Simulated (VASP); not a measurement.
# Mo3N4 (Pm-3m) in VASP: single point with PBE

Aim: the single point of Mo3N4 with PBE.

All numbers are computed with VASP 6.6.1; they aren't measurements. Logs are shortened: lines on timing, memory, paths and dates and some standing lists are left out, and cuts for length are marked.

### Step 1. The cell of the first run

It takes space group Pm-3m (No. 221, cubic). The conventional cell has a = 4.097 Å, b = 4.097 Å, c = 4.097 Å, α = 90.00°, β = 90.00°, γ = 90.00°. N (site symmetry m-3m) has 6 Mo at 2.05 Å within 2.7 Å. Within 2.7 Å of N (site symmetry 4/mmm) lie 4 Mo at 2.05 Å. Mo (site symmetry 4/mmm) has 6 N at 2.05 Å within 2.7 Å.

### Step 2. Single point, PBE

INCAR

```
ALGO     = Normal         # electronic algorithm
EDIFF    = 1E-6           # SCF threshold, eV
ENCUT    = 600            # plane-wave cutoff, eV
GGA      = PE             # functional
GGA_COMPAT= F            
ISIF     = 2              # what is computed and relaxed
ISMEAR   = -1             # smearing method
LASPH    = T              # aspherical terms in the spheres
LCHARG   = T              # write CHGCAR
LELF     = T              # ELF
LREAL    = F              # projectors in reciprocal space
LVHAR    = T            
LWAVE    = F              # write WAVECAR
NBANDS   = 40             # bands
NELM     = 120            # most SCF steps
PREC     = Accurate       # precision mode
SIGMA    = 0.1            # smearing width, eV
```

KPOINTS

```
k-points
0
Gamma
  5 5 5
```

POSCAR

```
Mo3N4
1.0
    4.0973500000      0.0000000000      0.0000000000
    0.0000000000      4.0973500000      0.0000000000
    0.0000000000      0.0000000000      4.0973500000
N Mo
4 3
Direct
    0.5000000000      0.5000000000      0.5000000000
    0.5000000000      0.0000000000      0.0000000000
    0.0000000000      0.5000000000      0.0000000000
    0.0000000000      0.0000000000      0.5000000000
    0.5000000000      0.5000000000      0.0000000000
    0.0000000000      0.5000000000      0.5000000000
    0.5000000000      0.0000000000      0.5000000000
```

Potentials or basis: VASP PAW PBE potentials, release 64 (N, Mo_sv).

Command:

```
> cat potpaw_PBE.64/N/POTCAR potpaw_PBE.64/Mo_sv/POTCAR > POTCAR
> mpirun -np 1 vasp_std > vasp.out
```

OUTCAR:

```text
EDIFF = 1E-6
   ENCUT = 600
   GGA = PE
   ISIF = 2
   ISMEAR = -1
   LASPH = T
   LREAL = F
   NELM = 120
   PREC = Accurate

 ion  position               nearest neighbor table
   1  0.500  0.500  0.500-   5 2.05   6 2.05   7 2.05   5 2.05   7 2.05   6 2.05
   2  0.500  0.000  0.000-   5 2.05   7 2.05   7 2.05   5 2.05
   3  0.000  0.500  0.000-   5 2.05   6 2.05   6 2.05   5 2.05
   4  0.000  0.000  0.500-   6 2.05   7 2.05   6 2.05   7 2.05
   5  0.500  0.500  0.000-   1 2.05   2 2.05   3 2.05   1 2.05   2 2.05   3 2.05   6 2.90   7 2.90
                             7 2.90   7 2.90   7 2.90   6 2.90   6 2.90   6 2.90
   6  0.000  0.500  0.500-   1 2.05   3 2.05   4 2.05   3 2.05   4 2.05   1 2.05   5 2.90   7 2.90
                             7 2.90   5 2.90   5 2.90   7 2.90   5 2.90   7 2.90
   7  0.500  0.000  0.500-   1 2.05   2 2.05   4 2.05   2 2.05   1 2.05   4 2.05   5 2.90   6 2.90
                             5 2.90   6 2.90   5 2.90   5 2.90   6 2.90   6 2.90

  LATTYP: Found a simple cubic cell.
 ALAT       =     4.0973500000

  Lattice vectors:

 A1 = (   4.0973500000,   0.0000000000,   0.0000000000)
 A2 = (   0.0000000000,   4.0973500000,   0.0000000000)
 A3 = (   0.0000000000,   0.0000000000,   4.0973500000)

Analysis of symmetry for initial positions (statically):
=====================================================================
 Subroutine PRICEL returns:
 Original cell was already a primitive cell.

 Routine SETGRP: Setting up the symmetry group for a
 simple cubic supercell.

 Subroutine GETGRP returns: Found 48 space group operations
 (whereof 48 operations were pure point group operations)
 out of a pool of 48 trial point group operations.

The static configuration has the point symmetry O_h .

Analysis of symmetry for dynamics (positions and initial velocities):
=====================================================================
 Subroutine PRICEL returns:
 Original cell was already a primitive cell.

 Routine SETGRP: Setting up the symmetry group for a
 simple cubic supercell.

 Subroutine GETGRP returns: Found 48 space group operations
 (whereof 48 operations were pure point group operations)
 out of a pool of 48 trial point group operations.

The dynamic configuration has the point symmetry O_h .

 Subroutine INISYM returns: Found 48 space group operations
 (whereof 48 operations are pure point group operations),
 and found     1 'primitive' translations

----------------------------------------------------------------------------------------
[... 93 lines left out ...]
   NFREE  =      0    steps in history (QN), initial steepest desc. (CG)
   ISIF   =      2    stress and relaxation
   ISYM   =      2    0-nonsym 1-usesym 2-fastsym
   POTIM  = 0.5000    time-step for ionic-motion
   TEBEG  =    0.0;   TEEND  =   0.0 temperature during run
   PSTRESS=    0.0 pullay stress
   NELECT =      62.0000    total number of electrons
   NUPDOWN=      -1.0000    fix difference up-down
   EMIN   =  10.00;   EMAX   =-10.00  energy-range for DOS
   EFERMI =   0.00;   METHOD = LEGACY
   ISMEAR =    -1;   SIGMA  =   0.10  broadening in eV -4-tet -1-fermi 0-gaus
   EFERMI_NEDOS =   21; number of points for ismear=-14 and -15
   IALGO  =     38    algorithm
   IMIX   =      4    mixing-type and parameters
     AMIX     =   0.40;   BMIX     =  1.00
     AMIX_MAG =   1.60;   BMIX_MAG =  1.00
  volume/ion in A,a.u.               =       9.83        66.31
  Fermi-wavevector in a.u.,A,eV,Ry     =   1.581378  2.988371 34.024852  2.500756
  Thomas-Fermi vector in A             =   2.681462
   LORBIT       =      0    0 simple, 1 ext, 2 COOP (PROOUT), +10 PAW based schemes
   GGA     = PE    functional components
   LHFCALC =     F    Hartree Fock is set to
   AEXX    =    0.0000 exact exchange contribution
   IVDW    =     0    specifies the selected vdW correction
   LEPSILON=     F    determine dielectric tensor
   LRPA    =     F    only Hartree local field effects (RPA)
 non-spin polarized calculation
  energy-cutoff  :      600.00
  volume of cell :       68.79
 maximum number of plane-waves:      2312
 NGX is ok and might be reduce to    36

 number of electron      61.9999998 magnetization

 Free energy of the ion-electron system (eV)
  ---------------------------------------------------
  ext. energy  EPLUGINS =         0.00000000
  ---------------------------------------------------
  free energy    TOTEN  =       -66.95726324 eV

  energy without entropy =      -66.89543183  energy(sigma->0) =      -66.92634754

 E-fermi :  11.9241     XC(G=0): -13.2785

 val. band max:       11.8587957889   @ k =   0.4000   0.0000   0.0000
 cond. band min:      12.0089901609   @ k =   0.4000   0.4000   0.0000
 fundamental gap:      0.1501943719
 Fermi energy:        11.9240570513

 k-point     1 :       0.0000    0.0000    0.0000
  band No.  band energies     occupation
      1     -50.4514      2.00000
      2     -50.2586      2.00000
      3     -50.2586      2.00000
      4     -25.0050      2.00000
      5     -25.0050      2.00000
      6     -25.0050      2.00000
[... 419 lines left out ...]
     39      18.9632      0.00000
     40      18.9633      0.00000

------------------------ aborting loop because EDIFF is reached ----------------------------------------

  FORCE on cell =-STRESS in cart. coord.  units (eV):
  Direction    XX          YY          ZZ          XY          YZ          ZX
  --------------------------------------------------------------------------------------
  -------------------------------------------------------------------------------------
  Total       12.2485799     12.2485799     12.2485799      0.0000000      0.0000000      0.0000000
  in kB      285.2903835    285.2903835    285.2903835      0.0000000      0.0000000      0.0000000
  external PRESSURE =     285.2903835 kB  Pullay stress =       0.0000000 kB

 VOLUME and BASIS-vectors are now :
 -----------------------------------------------------------------------------
  energy-cutoff  :      600.00
  volume of cell :       68.79
      direct lattice vectors                 reciprocal lattice vectors
     4.097350000  0.000000000  0.000000000     0.244060185  0.000000000  0.000000000
     0.000000000  4.097350000  0.000000000     0.000000000  0.244060185  0.000000000
     0.000000000  0.000000000  4.097350000     0.000000000  0.000000000  0.244060185

 POSITION                                       TOTAL-FORCE (eV/Angst)
 -----------------------------------------------------------------------------------
      2.04867      2.04867      2.04867         0.000000      0.000000      0.000000
      2.04867      0.00000      0.00000         0.000000      0.000000      0.000000
      0.00000      2.04867      0.00000         0.000000      0.000000      0.000000
      0.00000      0.00000      2.04867         0.000000      0.000000      0.000000
      2.04867      2.04867      0.00000         0.000000      0.000000      0.000000
      0.00000      2.04867      2.04867         0.000000      0.000000      0.000000
      2.04867      0.00000      2.04867         0.000000      0.000000      0.000000
 -----------------------------------------------------------------------------------
    total drift:                                0.000000      0.000000      0.000000

  FREE ENERGIE OF THE ION-ELECTRON SYSTEM (eV)
  ---------------------------------------------------
  free  energy   TOTEN  =       -66.9572632404 eV

  energy  without entropy=      -66.8954318312  energy(sigma->0) =      -66.92634754
```

stdout:

```text
POSCAR found type information on POSCAR N Mo
 POSCAR found :  2 types and       7 ions
 scaLAPACK will be used
 LDA part: xc-table for (Slater+PW92), standard interpolation
 POSCAR, INCAR and KPOINTS ok, starting setup
 FFT: planning ... GRIDC
 FFT: planning ... GRID_SOFT
 FFT: planning ... GRID
 WAVECAR not read
 entering main loop
```

Run time: 47 s. Hardware: 1 thread of Intel Xeon 8481C, shared host; peak memory 0.21 GiB.

What came out:

```yaml
Free_energy: -66.9573 eV
Pressure: 28.5 GPa
Band_gap_on_the_k_mesh: zero (bands 31 and 32 overlap by 2.12 eV)
```

Levels at points of the mesh, in eV from the Fermi level:
```
           k point  band 29  band 30  band 31  band 32  band 33  band 34
(0.00, 0.00, 0.00)    -1.57    -1.57    -1.57    -0.79    -0.79    -0.79
```

Caveat: the cell stands under pressure.

The gap in the log of VASP goes by the Fermi energy; the results here count the filled bands.